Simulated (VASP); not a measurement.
# Sc2GaAs3 (Amm2) in VASP: single point with PBE

Aim: the single point of Sc2GaAs3 with PBE.

All numbers are computed with VASP 6.6.1; they aren't measurements. Logs are shortened: lines on timing, memory, paths and dates and some standing lists are left out, and cuts for length are marked.

### 1 The cell of the first run

It takes space group Amm2 (No. 38, orthorhombic). The conventional cell has a = 3.850 Å, b = 3.885 Å, c = 14.983 Å, α = 90.00°, β = 90.00°, γ = 90.00°. Sc (site symmetry mm2) has 8 As at 2.76 to 3.14 Å and 2 Ga at 2.98 Å and 2 Sc at 3.59 Å within 3.6 Å. Sc (site symmetry mm2) has 8 As at 2.79 to 3.30 Å and 2 Ga at 2.92 Å and 2 Sc at 3.59 Å within 3.7 Å. Within 3.6 Å of Ga (site symmetry mm2) lie 8 As at 2.73 to 3.37 Å and 4 Sc at 2.92 to 2.98 Å. As (site symmetry mm2) has 4 Ga at 2.73 Å and 4 Sc at 2.95 Å and 4 As at 3.25 to 3.39 Å within 3.6 Å. As (site symmetry mm2) has 6 Sc at 2.79 to 3.14 Å and 4 As at 2.85 to 3.39 Å and 2 Ga at 3.37 Å within 3.7 Å. Within 3.6 Å of As (site symmetry mm2) lie 6 Sc at 2.76 to 3.30 Å and 4 As at 2.85 to 3.25 Å and 2 Ga at 3.26 Å.

The cell was generated, and may not be a known phase.

### 2 Single point, PBE

File INCAR:

```
ALGO = Normal
EDIFF = 1E-6
ENCUT = 500
GGA = PE
GGA_COMPAT = F
ISIF = 2
ISMEAR = 0
LASPH = T
LCHARG = F
LREAL = F
LWAVE = F
NBANDS = 34
NELM = 120
PREC = Accurate
SIGMA = 0.1
```

File KPOINTS:

```
k-points
0
Gamma
  4 4 4
```

File POSCAR:

```
Sc2GaAs3
1.0
    3.8495080715      0.0000000000      0.0000000000
    0.0000000000      1.9425418483      7.4913889681
    0.0000000000     -1.9425418483      7.4913889681
Sc Ga As
2 1 3
Direct
    0.0000000000      0.0986585634      0.0986585634
    0.5000000000      0.8960808228      0.8960808228
    0.0000000000      0.7498731065      0.7498731065
    0.5000000000      0.2474988089      0.2474988089
    0.0000000000      0.4337903491      0.4337903491
    0.5000000000      0.5738810893      0.5738810893
```

Potentials or basis: VASP PAW PBE potentials, release 64 (Sc_sv, Ga_d, As).

Launch:

```
$ cat potpaw_PBE.64/Sc_sv/POTCAR potpaw_PBE.64/Ga_d/POTCAR potpaw_PBE.64/As/POTCAR > POTCAR
$ mpirun -np 1 vasp_std > vasp.out
```

OUTCAR:

```text
EDIFF = 1E-6
   ENCUT = 500
   GGA = PE
   ISIF = 2
   ISMEAR = 0
   LASPH = T
   LREAL = F
   NELM = 120
   PREC = Accurate

 ion  position               nearest neighbor table
   1  0.000  0.099  0.099-   6 2.76   6 2.76   6 2.76   6 2.76   4 2.95   4 2.95   3 2.98   3 2.98
                             5 3.14   5 3.14
   2  0.500  0.896  0.896-   5 2.79   5 2.79   5 2.79   5 2.79   3 2.92   3 2.92   4 2.95   4 2.95

   3  0.000  0.750  0.750-   4 2.73   4 2.73   4 2.73   4 2.73   2 2.92   2 2.92   1 2.98   1 2.98

   4  0.500  0.247  0.247-   3 2.73   3 2.73   3 2.73   3 2.73   1 2.95   1 2.95   2 2.95   2 2.95

   5  0.000  0.434  0.434-   2 2.79   2 2.79   2 2.79   2 2.79   6 2.85   6 2.85   1 3.14   1 3.14

   6  0.500  0.574  0.574-   1 2.76   1 2.76   1 2.76   1 2.76   5 2.85   5 2.85

  LATTYP: Found a base centered orthorhombic cell.
 ALAT       =     3.8850836966
 B/A-ratio  =     3.8564878150
 C/A-ratio  =     0.9908430222

  Lattice vectors:

 A1 = (   0.0000000000,   1.9425418483,  -7.4913889681)
 A2 = (   0.0000000000,   1.9425418483,   7.4913889681)
 A3 = (   3.8495080715,   0.0000000000,   0.0000000000)

Analysis of symmetry for initial positions (statically):
=====================================================================
 Subroutine PRICEL returns:
 Original cell was already a primitive cell.

 Routine SETGRP: Setting up the symmetry group for a
 base centered orthorhombic supercell.

 Subroutine GETGRP returns: Found  4 space group operations
 (whereof  4 operations were pure point group operations)
 out of a pool of  8 trial point group operations.

The static configuration has the point symmetry C_2v.

Analysis of symmetry for dynamics (positions and initial velocities):
=====================================================================
 Subroutine PRICEL returns:
 Original cell was already a primitive cell.

 Routine SETGRP: Setting up the symmetry group for a
 base centered orthorhombic supercell.

 Subroutine GETGRP returns: Found  4 space group operations
 (whereof  4 operations were pure point group operations)
 out of a pool of  8 trial point group operations.

The dynamic configuration has the point symmetry C_2v.

 Subroutine INISYM returns: Found  4 space group operations
 (whereof  4 operations are pure point group operations),
 and found     1 'primitive' translations

----------------------------------------------------------------------------------------

                                     Primitive cell

  volume of cell :     112.0387

  direct lattice vectors                    reciprocal lattice vectors
     3.849508071  0.000000000  0.000000000     0.259773452  0.000000000  0.000000000
     0.000000000  1.942541848  7.491388968     0.000000000  0.257394712  0.066743297
     0.000000000 -1.942541848  7.491388968     0.000000000 -0.257394712  0.066743297

  length of vectors
     3.849508071  7.739145786  7.739145786     0.259773452  0.265907325  0.265907325

  position of ions in fractional coordinates (direct lattice)
     0.000000000  0.098658563  0.098658563
     0.500000000  0.896080823  0.896080823
     0.000000000  0.749873106  0.749873106
     0.500000000  0.247498809  0.247498809
     0.000000000  0.433790349  0.433790349
     0.500000000  0.573881089  0.573881089

  ion indices of the primitive-cell ions
   primitive index   ion index
                 1           1
                 2           2
                 3           3
                 4           4
                 5           5
                 6           6

----------------------------------------------------------------------------------------

 KPOINTS: k-points

Automatic generation of k-mesh.
 Grid dimensions read from file:
 generate k-points for:    4    4    4

 Generating k-lattice:

  Cartesian coordinates                     Fractional coordinates (reciprocal lattice)
     0.064943363  0.000000000  0.000000000     0.250000000  0.000000000  0.000000000
     0.000000000  0.064348678  0.016685824     0.000000000  0.250000000  0.000000000
     0.000000000 -0.064348678  0.016685824     0.000000000  0.000000000  0.250000000

  Length of vectors
     0.064943363  0.066476831  0.066476831

  Shift w.r.t. Gamma in fractional coordinates (k-lattice)
     0.000000000  0.000000000  0.000000000

 Subroutine IBZKPT returns following result:
 ===========================================

 Found     21 irreducible k-points:

 Following reciprocal coordinates:
            Coordinates               Weight
  0.000000  0.000000  0.000000      1.000000
  0.250000  0.000000  0.000000      2.000000
  0.500000  0.000000  0.000000      1.000000
  0.000000  0.250000  0.000000      4.000000
  0.250000  0.250000  0.000000      8.000000
  0.500000  0.250000  0.000000      4.000000
[... 13 lines left out ...]
  0.250000  0.500000  0.500000      2.000000
  0.500000  0.500000  0.500000      1.000000
   k-points           NKPTS =     21   k-points in BZ     NKDIM =     21   number of bands    NBANDS=     34
   number of dos      NEDOS =    301   number of ions     NIONS =      6
   total plane-waves  NPLWV =  87808
   dimension x,y,z NGX =    28 NGY =   56 NGZ =   56
   dimension x,y,z NGXF=    56 NGYF=  112 NGZF=  112
   ions per type =               2   1   3
   NGX,Y,Z   is equivalent  to a cutoff of  12.09, 12.03, 12.03 a.u.
   NGXF,Y,Z  is equivalent  to a cutoff of  24.18, 24.06, 24.06 a.u.
 SYSTEM =  unknown system
   PREC   = accura    normal or accurate (medium, high low for compatibility)
   ISTART =      0    job   : 0-new  1-cont  2-samecut
   ICHARG =      2    charge: 1-file 2-atom 10-const
   ISPIN  =      1    spin polarized calculation?
   LNONCOLLINEAR =      F non collinear calculations
   LSORBIT =      F    spin-orbit coupling
   LASPH  =      T    aspherical Exc in radial PAW
   ENCUT  =  500.0 eV  36.75 Ry    6.06 a.u.   7.02 14.11 14.11*2*pi/ulx,y,z
   NELM   =    120;   NELMIN=  2; NELMDL= -5     # of ELM steps
   EDIFF  = 0.1E-05   stopping-criterion for ELM
   LREAL  =      F    real-space projection
   EDIFFG = 0.1E-04   stopping-criterion for IOM
   NSW    =      0    number of steps for IOM
   IBRION =     -1    ionic relax: 0-MD 1-quasi-New 2-CG
   NFREE  =      0    steps in history (QN), initial steepest desc. (CG)
   ISIF   =      2    stress and relaxation
   ISYM   =      2    0-nonsym 1-usesym 2-fastsym
   POTIM  = 0.5000    time-step for ionic-motion
   TEBEG  =    0.0;   TEEND  =   0.0 temperature during run
   PSTRESS=    0.0 pullay stress
   NELECT =      50.0000    total number of electrons
   NUPDOWN=      -1.0000    fix difference up-down
   EMIN   =  10.00;   EMAX   =-10.00  energy-range for DOS
   EFERMI =   0.00;   METHOD = LEGACY
   ISMEAR =     0;   SIGMA  =   0.10  broadening in eV -4-tet -1-fermi 0-gaus
   EFERMI_NEDOS =   21; number of points for ismear=-14 and -15
   IALGO  =     38    algorithm
   IMIX   =      4    mixing-type and parameters
     AMIX     =   0.40;   BMIX     =  1.00
     AMIX_MAG =   1.60;   BMIX_MAG =  1.00
  volume/ion in A,a.u.               =      18.67       126.01
  Fermi-wavevector in a.u.,A,eV,Ry     =   1.251052  2.364146 21.294916  1.565132
  Thomas-Fermi vector in A             =   2.385018
   LORBIT       =      0    0 simple, 1 ext, 2 COOP (PROOUT), +10 PAW based schemes
   GGA     = PE    functional components
   LHFCALC =     F    Hartree Fock is set to
   AEXX    =    0.0000 exact exchange contribution
   IVDW    =     0    specifies the selected vdW correction
   LEPSILON=     F    determine dielectric tensor
   LRPA    =     F    only Hartree local field effects (RPA)
 non-spin polarized calculation
 Gauss-broadening in eV      SIGMA  =   0.10
  energy-cutoff  :      500.00
  volume of cell :      112.04
 maximum number of plane-waves:      2865
   NGX = 15   NGY = 29   NGZ = 29

 number of electron      49.9999999 magnetization

 Free energy of the ion-electron system (eV)
  ---------------------------------------------------
  ext. energy  EPLUGINS =         0.00000000
  ---------------------------------------------------
  free energy    TOTEN  =       -33.92378013 eV

  energy without entropy =      -33.91388458  energy(sigma->0) =      -33.91883235

 E-fermi :   6.2697     XC(G=0): -10.8955

 val. band max:        6.2635607154   @ k =   0.5000   0.2500   0.0000
 cond. band min:       6.3672162190   @ k =   0.2500   0.2500   0.2500
 fundamental gap:      0.1036555036
 Fermi energy:         6.2697046092

 k-point     1 :       0.0000    0.0000    0.0000
  band No.  band energies     occupation
      1     -43.4409      2.00000
      2     -43.4298      2.00000
      3     -22.1428      2.00000
      4     -22.0927      2.00000
      5     -22.0888      2.00000
      6     -22.0749      2.00000
[... 26 lines left out ...]
     33       8.6725      0.00000
     34       9.0315      0.00000

 k-point     2 :       0.2500    0.0000    0.0000
  band No.  band energies     occupation
      1     -43.4390      2.00000
      2     -43.4289      2.00000
      3     -22.1376      2.00000
      4     -22.1236      2.00000
      5     -22.0890      2.00000
      6     -22.0837      2.00000
[... 26 lines left out ...]
     33       9.0595      0.00000
     34       9.3677      0.00000

 k-point     3 :       0.5000    0.0000    0.0000
  band No.  band energies     occupation
      1     -43.4372      2.00000
      2     -43.4281      2.00000
      3     -22.1545      2.00000
      4     -22.1403      2.00000
      5     -22.0921      2.00000
      6     -22.0875      2.00000
[... 26 lines left out ...]
     33       8.9417      0.00000
     34       9.0156      0.00000
[... 593 lines left out ...]
 k-point    20 :       0.2500    0.5000    0.5000
  band No.  band energies     occupation
      1     -43.4390      2.00000
      2     -43.4290      2.00000
      3     -22.1364      2.00000
      4     -22.1246      2.00000
      5     -22.0879      2.00000
      6     -22.0838      2.00000
[... 26 lines left out ...]
     33       8.9721      0.00000
     34       9.7421      0.00000

 k-point    21 :       0.5000    0.5000    0.5000
  band No.  band energies     occupation
      1     -43.4372      2.00000
      2     -43.4281      2.00000
      3     -22.1559      2.00000
      4     -22.1419      2.00000
      5     -22.0905      2.00000
      6     -22.0861      2.00000
[... 26 lines left out ...]
     33       9.8628      0.00000
     34       9.9140      0.00000

------------------------ aborting loop because EDIFF is reached ----------------------------------------

  FORCE on cell =-STRESS in cart. coord.  units (eV):
  Direction    XX          YY          ZZ          XY          YZ          ZX
  --------------------------------------------------------------------------------------
  -------------------------------------------------------------------------------------
  Total        0.1465126      0.3049696      0.0452802      0.0000000      0.0000000      0.0000000
  in kB        2.0951622      4.3611309      0.6475167      0.0000000      0.0000000      0.0000000
  external PRESSURE =       2.3679366 kB  Pullay stress =       0.0000000 kB

 VOLUME and BASIS-vectors are now :
 -----------------------------------------------------------------------------
  energy-cutoff  :      500.00
  volume of cell :      112.04
      direct lattice vectors                 reciprocal lattice vectors
     3.849508071  0.000000000  0.000000000     0.259773452  0.000000000  0.000000000
     0.000000000  1.942541848  7.491388968     0.000000000  0.257394712  0.066743297
     0.000000000 -1.942541848  7.491388968     0.000000000 -0.257394712  0.066743297

 POSITION                                       TOTAL-FORCE (eV/Angst)
 -----------------------------------------------------------------------------------
      0.00000      0.00000      1.47818         0.000000      0.000000      0.028213
      1.92475      0.00000     13.42578         0.000000      0.000000     -0.006048
      0.00000      0.00000     11.23518         0.000000      0.000000      0.024087
      1.92475      0.00000      3.70822         0.000000      0.000000     -0.045306
      0.00000      0.00000      6.49938         0.000000      0.000000     -0.018609
      1.92475      0.00000      8.59833         0.000000      0.000000      0.017662
 -----------------------------------------------------------------------------------
    total drift:                               -0.000000      0.000000     -0.000081

  FREE ENERGIE OF THE ION-ELECTRON SYSTEM (eV)
  ---------------------------------------------------
  free  energy   TOTEN  =       -33.9237801264 eV

  energy  without entropy=      -33.9138845799  energy(sigma->0) =      -33.91883235
```

Run time: 2.2 min. Hardware: 1 thread of Intel Xeon (Emerald Rapids), shared host; peak memory 0.32 GiB.

Results:

```
Free energy            : -33.9238 eV
Pressure               : 0.2 GPa
Largest force          : 0.045 eV/Å
Band gap on the k mesh : zero (bands 25 and 26 overlap by 0.35 eV)
```

Forces in eV/Å, atoms in the order of the input:
```
Sc   0.000  0.000  0.028
Sc   0.000  0.000 -0.006
Ga   0.000  0.000  0.024
As   0.000  0.000 -0.045
As   0.000  0.000 -0.019
As   0.000  0.000  0.018
```

Stress tensor (GPa, compression positive):
```
0.21 0.00 0.00
0.00 0.44 0.00
0.00 0.00 0.06
```

Levels at points of the mesh, in eV from the Fermi level:
| k point | band 22 | band 23 | band 24 | band 25 | band 26 | band 27 | band 28 | band 29 |
| --- | --- | --- | --- | --- | --- | --- | --- | --- |
| (0.00, 0.00, 0.00) | -2.33 | -2.18 | -1.20 | 0.24 | 0.38 | 0.41 | 1.33 | 1.52 |
| (0.50, 0.00, 0.00) | -1.41 | -1.14 | -0.52 | -0.44 | 0.82 | 1.18 | 1.26 | 1.85 |
| (0.00, 0.50, 0.00) | -1.66 | -1.66 | -0.51 | 0.16 | 0.36 | 0.83 | 0.98 | 1.97 |
| (0.50, 0.50, 0.00) | -3.55 | -3.46 | -2.31 | -1.28 | 0.73 | 1.17 | 1.90 | 2.27 |
| (0.00, 0.50, 0.50) | -2.18 | -1.53 | -1.01 | -0.03 | 0.28 | 0.72 | 0.95 | 1.31 |
| (0.50, 0.50, 0.50) | -2.51 | -2.35 | -0.74 | -0.08 | 0.62 | 0.74 | 2.02 | 2.13 |

Caveat: the k points lie up to 0.42 Å⁻¹ apart; semilocal functionals underestimate gaps, and a narrow one can read as zero.

The gap in the log of VASP goes by the Fermi energy; the results here count the filled bands.